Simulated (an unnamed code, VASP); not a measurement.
One calculation of AlB2Ru3, two programs

```
Al B Ru
1.0
     3.50582    0.00000    0.00000
     0.00000    3.50582    0.00000
     0.00000    0.00000    6.29582
Al B Ru
1 2 3
Cartesian
  1.7529 1.7529 0.0000
  1.7529 0.0000 3.1479
  0.0000 1.7529 3.1479
  0.0000 0.0000 3.1479
  0.0000 0.0000 5.3515
  0.0000 0.0000 0.9443
```

Alike in both runs: task relaxation of cell and atoms; functional PBE; k mesh 6 × 6 × 4; occupations gaussian, width 0.1 eV; no spin polarisation.

|  | VASP | unnamed code |
| --- | --- | --- |
| version | VASP 6.6.1 | unnamed code |
| potentials or method | VASP PAW PBE potentials, release 64 (Al, B, Ru_pv), cutoff 600 eV | scalar-relativistic, plane waves, PAW |
| valence electrons in the cell | 51 | 57 |

The unnamed code gave:

* gap on the k mesh at the Fermi level, each at its own relaxed structure (eV): none
* relaxed volume (Å³/atom): 17.59
* relaxed cell length with the largest relative difference (Å): 7.181

Task: What did VASP give for the same quantities?

Result: gap on the k mesh at the Fermi level, each at its own relaxed structure (eV): none; relaxed volume (Å³/atom): 17.59; relaxed cell length with the largest relative difference (Å): 7.190.

A gap of «none» marks a metal or a gap that the smearing closes. VASP's potentials hold 51 valence electrons a cell and the unnamed code's 57, so a difference there can come from the potentials and not from the codes.

Noted on VASP's run: the volume moved by over 15 %.

Time and hardware:

|  | VASP | unnamed code |
| --- | --- | --- |
| wall time | not given | 43 s |
| run on | 1 core | 1 thread |
| processor | AMD EPYC 7R13 (Zen 3) | Arm Neoverse V2 |
| launch command | `mpirun -np 1 vasp_std > vasp.out` | `dft run input.yaml --threads 1 --pin off --max-ram 2560MiB --backend cpu --events-out ev --progress --plain --runs-dir out` |

Each time is that of a single run on a shared host, so it is rough. The unnamed code's time covers its whole relaxation, of 9 steps. The unnamed code was a development build.
